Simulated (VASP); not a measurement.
# Cu (Immm) in VASP: single point with PBEsol

Aim: the single point of Cu with PBEsol.

All numbers are computed with VASP 6.6.1; they aren't measurements. Logs are shortened: lines on timing, memory, paths and dates and some standing lists are left out, and cuts for length are marked.

**1. The cell of the first run**

The structure is orthorhombic, space group Immm (No. 71). Conventional cell: a = 2.669 Å, b = 2.752 Å, c = 2.886 Å, α = 90.00°, β = 90.00°, γ = 90.00°. Within 3.2 Å of Cu (site symmetry mmm) lie 14 Cu at 2.40 to 2.89 Å.

**2. Single point, PBEsol (strain -0.0750 x Voigt [0, 1, 0, 0, 0, 0])**

INCAR

```
ALGO = Normal
EDIFF = 1E-6
ENCUT = 820
GGA = PS
GGA_COMPAT = False
ISIF = 2
ISMEAR = 0
LASPH = True
LCHARG = True
LELF = True
LREAL = False
LVHAR = True
LWAVE = False
NBANDS = 16
NELM = 120
PREC = Accurate
SIGMA = 0.15
```

KPOINTS

```
k-points
0
Gamma
  24 24 24
```

POSCAR

```
Cu
1.0
   -1.4427933200      1.3345838210      1.3760814500
    1.4427933200     -1.3345838210      1.3760814500
    1.4427933200      1.3345838210     -1.3760814500
Cu
1
Direct
    0.0000000000      0.0000000000      0.0000000000
```

Potentials or basis: VASP PAW PBE potentials, release 64 (Cu_sv_GW).

The run is started by

```bash
> cat potpaw_PBE.64/Cu_sv_GW/POTCAR > POTCAR
> mpirun -np 1 vasp_std > vasp.out
```

OUTCAR:

```text
EDIFF = 1E-6
   ENCUT = 820
   GGA = PS
   ISIF = 2
   ISMEAR = 0
   LASPH = True
   LREAL = False
   NELM = 120
   PREC = Accurate

 ion  position               nearest neighbor table
   1  0.000  0.000  0.000-

  LATTYP: Found a body centered orthorhombic cell.
 ALAT       =     2.6691676420
 B/A-ratio  =     1.0310940597
 C/A-ratio  =     1.0810810811

  Lattice vectors:

 A1 = (  -1.4427933200,  -1.3345838210,  -1.3760814500)
 A2 = (  -1.4427933200,   1.3345838210,   1.3760814500)
 A3 = (   1.4427933200,   1.3345838210,  -1.3760814500)

Analysis of symmetry for initial positions (statically):
=====================================================================
 Subroutine PRICEL returns:
 Original cell was already a primitive cell.

 Routine SETGRP: Setting up the symmetry group for a
 body centered orthorhombic supercell.

 Subroutine GETGRP returns: Found  8 space group operations
 (whereof  8 operations were pure point group operations)
 out of a pool of  8 trial point group operations.

The static configuration has the point symmetry D_2h.

Analysis of symmetry for dynamics (positions and initial velocities):
=====================================================================
 Subroutine PRICEL returns:
 Original cell was already a primitive cell.

 Routine SETGRP: Setting up the symmetry group for a
 body centered orthorhombic supercell.

 Subroutine GETGRP returns: Found  8 space group operations
 (whereof  8 operations were pure point group operations)
 out of a pool of  8 trial point group operations.

The dynamic configuration has the point symmetry D_2h.

 Subroutine INISYM returns: Found  8 space group operations
 (whereof  8 operations are pure point group operations),
 and found     1 'primitive' translations

----------------------------------------------------------------------------------------

                                     Primitive cell

  volume of cell :      10.5987

  direct lattice vectors                    reciprocal lattice vectors
    -1.442793320  1.334583821  1.376081450     0.000000000  0.374648630  0.363350585
     1.442793320 -1.334583821  1.376081450     0.346549983  0.000000000  0.363350585
     1.442793320  1.334583821 -1.376081450     0.346549983  0.374648630  0.000000000

  length of vectors
     2.399242942  2.399242942  2.399242942     0.521905397  0.502116060  0.510351336

  position of ions in fractional coordinates (direct lattice)
     0.000000000  0.000000000  0.000000000

  ion indices of the primitive-cell ions
   primitive index   ion index
                 1           1

----------------------------------------------------------------------------------------

 KPOINTS: k-points

Automatic generation of k-mesh.
 Grid dimensions read from file:
 generate k-points for:   24   24   24

 Generating k-lattice:

  Cartesian coordinates                     Fractional coordinates (reciprocal lattice)
     0.000000000  0.015610360  0.015139608     0.041666667 -0.000000000  0.000000000
     0.014439583  0.000000000  0.015139608    -0.000000000  0.041666667  0.000000000
     0.014439583  0.015610360  0.000000000     0.000000000  0.000000000  0.041666667

  Length of vectors
     0.021746058  0.020921503  0.021264639

  Shift w.r.t. Gamma in fractional coordinates (k-lattice)
     0.000000000  0.000000000  0.000000000

 Subroutine IBZKPT returns following result:
 ===========================================

 Found   1963 irreducible k-points:

 Following reciprocal coordinates:
            Coordinates               Weight
  0.000000  0.000000  0.000000      1.000000
  0.041667  0.000000 -0.000000      4.000000
  0.083333  0.000000 -0.000000      4.000000
  0.125000 -0.000000  0.000000      4.000000
  0.166667 -0.000000  0.000000      4.000000
  0.208333 -0.000000  0.000000      4.000000
[... 16 lines left out ...]
  0.375000  0.041667  0.000000      8.000000
  0.416667  0.041667  0.000000      8.000000
 [... further k-points ...]
   k-points           NKPTS =   1963   k-points in BZ     NKDIM =   1963   number of bands    NBANDS=     16
   number of dos      NEDOS =    301   number of ions     NIONS =      1
   total plane-waves  NPLWV =  13824
   dimension x,y,z NGX =    24 NGY =   24 NGZ =   24
   dimension x,y,z NGXF=    48 NGYF=   48 NGZF=   48
   ions per type =               1
   NGX,Y,Z   is equivalent  to a cutoff of  16.63, 16.63, 16.63 a.u.
   NGXF,Y,Z  is equivalent  to a cutoff of  33.26, 33.26, 33.26 a.u.
 SYSTEM =  unknown system
   PREC   = accura    normal or accurate (medium, high low for compatibility)
   ISTART =      0    job   : 0-new  1-cont  2-samecut
   ICHARG =      2    charge: 1-file 2-atom 10-const
   ISPIN  =      1    spin polarized calculation?
   LNONCOLLINEAR =      F non collinear calculations
   LSORBIT =      F    spin-orbit coupling
   LASPH  =      T    aspherical Exc in radial PAW
   ENCUT  =  820.0 eV  60.27 Ry    7.76 a.u.   5.60  5.60  5.60*2*pi/ulx,y,z
   NELM   =    120;   NELMIN=  2; NELMDL= -5     # of ELM steps
   EDIFF  = 0.1E-05   stopping-criterion for ELM
   LREAL  =      F    real-space projection
   EDIFFG = 0.1E-04   stopping-criterion for IOM
   NSW    =      0    number of steps for IOM
   IBRION =     -1    ionic relax: 0-MD 1-quasi-New 2-CG
   NFREE  =      0    steps in history (QN), initial steepest desc. (CG)
   ISIF   =      2    stress and relaxation
   ISYM   =      2    0-nonsym 1-usesym 2-fastsym
   POTIM  = 0.5000    time-step for ionic-motion
   TEBEG  =    0.0;   TEEND  =   0.0 temperature during run
   PSTRESS=    0.0 pullay stress
   NELECT =      19.0000    total number of electrons
   NUPDOWN=      -1.0000    fix difference up-down
   EMIN   =  10.00;   EMAX   =-10.00  energy-range for DOS
   EFERMI =   0.00;   METHOD = LEGACY
   ISMEAR =     0;   SIGMA  =   0.15  broadening in eV -4-tet -1-fermi 0-gaus
   EFERMI_NEDOS =   21; number of points for ismear=-14 and -15
   IALGO  =     38    algorithm
   IMIX   =      4    mixing-type and parameters
     AMIX     =   0.40;   BMIX     =  1.00
     AMIX_MAG =   1.60;   BMIX_MAG =  1.00
  volume/ion in A,a.u.               =      10.60        71.52
  Fermi-wavevector in a.u.,A,eV,Ry     =   1.988725  3.758145 53.811393  3.955026
  Thomas-Fermi vector in A             =   3.007054
   LORBIT       =      0    0 simple, 1 ext, 2 COOP (PROOUT), +10 PAW based schemes
   GGA     = PS    functional components
   LHFCALC =     F    Hartree Fock is set to
   AEXX    =    0.0000 exact exchange contribution
   IVDW    =     0    specifies the selected vdW correction
   LEPSILON=     F    determine dielectric tensor
   LRPA    =     F    only Hartree local field effects (RPA)
 non-spin polarized calculation
 Gauss-broadening in eV      SIGMA  =   0.15
  energy-cutoff  :      820.00
  volume of cell :       10.60
 maximum number of plane-waves:       582
   NGX = 11   NGY = 11   NGZ = 11

 number of electron      19.0000003 magnetization

 Free energy of the ion-electron system (eV)
  ---------------------------------------------------
  ext. energy  EPLUGINS =         0.00000000
  ---------------------------------------------------
  free energy    TOTEN  =        -4.32055175 eV

  energy without entropy =       -4.31667375  energy(sigma->0) =       -4.31861275

 E-fermi :   8.8364     XC(G=0): -14.2654

 val. band max:        8.8307179056   @ k =  -0.1250   0.4583   0.1250
 cond. band min:       8.8368037709   @ k =   0.2917   0.5000   0.0833
 fundamental gap:      0.0060858653
 Fermi energy:         8.8363734871

 k-point     1 :       0.0000    0.0000    0.0000
  band No.  band energies     occupation
      1    -103.7362      2.00000
      2     -61.1676      2.00000
      3     -61.1647      2.00000
      4     -61.1624      2.00000
      5      -1.4938      2.00000
      6       5.2084      2.00000
[... 8 lines left out ...]
     15      38.7362      0.00000
     16      39.2394      0.00000

 k-point     2 :       0.0417    0.0000   -0.0000
  band No.  band energies     occupation
      1    -103.7357      2.00000
      2     -61.1696      2.00000
      3     -61.1655      2.00000
      4     -61.1634      2.00000
      5      -1.4181      2.00000
      6       5.2127      2.00000
[... 8 lines left out ...]
     15      38.6052      0.00000
     16      38.9649      0.00000

 k-point     3 :       0.0833    0.0000   -0.0000
  band No.  band energies     occupation
      1    -103.7342      2.00000
      2     -61.1776      2.00000
      3     -61.1666      2.00000
      4     -61.1661      2.00000
      5      -1.1924      2.00000
      6       5.1914      2.00000
[... 8 lines left out ...]
     15      37.5996      0.00000
     16      38.6368      0.00000

 k-point     4 :       0.1250   -0.0000    0.0000
  band No.  band energies     occupation
      1    -103.7321      2.00000
      2     -61.1910      2.00000
      3     -61.1718      2.00000
      4     -61.1667      2.00000
      5      -0.8221      2.00000
      6       5.1217      2.00000
[... 8 lines left out ...]
     15      36.5668      0.00000
     16      38.9857      0.00000
[... 324 lines left out ...]
 k-point    22 :       0.3333    0.0417    0.0000
  band No.  band energies     occupation
      1    -103.7141      2.00000
      2     -61.3005      2.00000
      3     -61.2154      2.00000
      4     -61.1711      2.00000
      5       2.6374      2.00000
      6       4.4764      2.00000
[... 8 lines left out ...]
     15      34.7087      0.00000
     16      44.3172      0.00000

 k-point    23 :       0.3750    0.0417    0.0000
  band No.  band energies     occupation
      1    -103.7116      2.00000
      2     -61.3156      2.00000
      3     -61.2216      2.00000
      4     -61.1716      2.00000
      5       2.9529      2.00000
      6       4.3878      2.00000
[... 8 lines left out ...]
     15      34.5591      0.00000
     16      45.3586      0.00000

 k-point    24 :       0.4167    0.0417    0.0000
  band No.  band energies     occupation
      1    -103.7098      2.00000
      2     -61.3263      2.00000
      3     -61.2259      2.00000
      4     -61.1720      2.00000
      5       3.0917      2.00000
      6       4.3255      2.00000
[... 8 lines left out ...]
     15      34.4671      0.00000
     16      45.6856      0.00000

 [... further k-points ...]

------------------------ aborting loop because EDIFF is reached ----------------------------------------

  FORCE on cell =-STRESS in cart. coord.  units (eV):
  Direction    XX          YY          ZZ          XY          YZ          ZX
  --------------------------------------------------------------------------------------
  -------------------------------------------------------------------------------------
  Total        0.8836721      0.8365914      0.7942386      0.0000000      0.0000000      0.0000000
  in kB      133.5818945    126.4648624    120.0625184      0.0000000      0.0000000      0.0000000
  external PRESSURE =     126.7030918 kB  Pullay stress =       0.0000000 kB

 VOLUME and BASIS-vectors are now :
 -----------------------------------------------------------------------------
  energy-cutoff  :      820.00
  volume of cell :       10.60
      direct lattice vectors                 reciprocal lattice vectors
    -1.442793320  1.334583821  1.376081450     0.000000000  0.374648630  0.363350585
     1.442793320 -1.334583821  1.376081450     0.346549983  0.000000000  0.363350585
     1.442793320  1.334583821 -1.376081450     0.346549983  0.374648630  0.000000000

 POSITION                                       TOTAL-FORCE (eV/Angst)
 -----------------------------------------------------------------------------------
      0.00000      0.00000      0.00000        -0.000000      0.000000     -0.000000
 -----------------------------------------------------------------------------------
    total drift:                                0.000000      0.000000     -0.000000

  FREE ENERGIE OF THE ION-ELECTRON SYSTEM (eV)
  ---------------------------------------------------
  free  energy   TOTEN  =        -4.3205517476 eV

  energy  without entropy=       -4.3166737469  energy(sigma->0) =       -4.31861275
```

Wall time 3 min (1 thread of Intel Xeon 6975P-C (Granite Rapids), shared host); peak memory 0.83 GiB.

Results:

* Free energy: -4.3206 eV
* Pressure: 12.7 GPa
* Band gap on the k mesh: zero (an odd number of electrons rules out a gap without spin polarisation)

Stress tensor (GPa, compression positive):
```
13.36  0.00  0.00
 0.00 12.65  0.00
 0.00  0.00 12.01
```

Caveat: the cell differs from its parent crystal (strain -0.0750 x Voigt [0, 1, 0, 0, 0, 0]); the cell stands under pressure; the PAW data sets were made with another functional, which shifts forces and pressure a little.
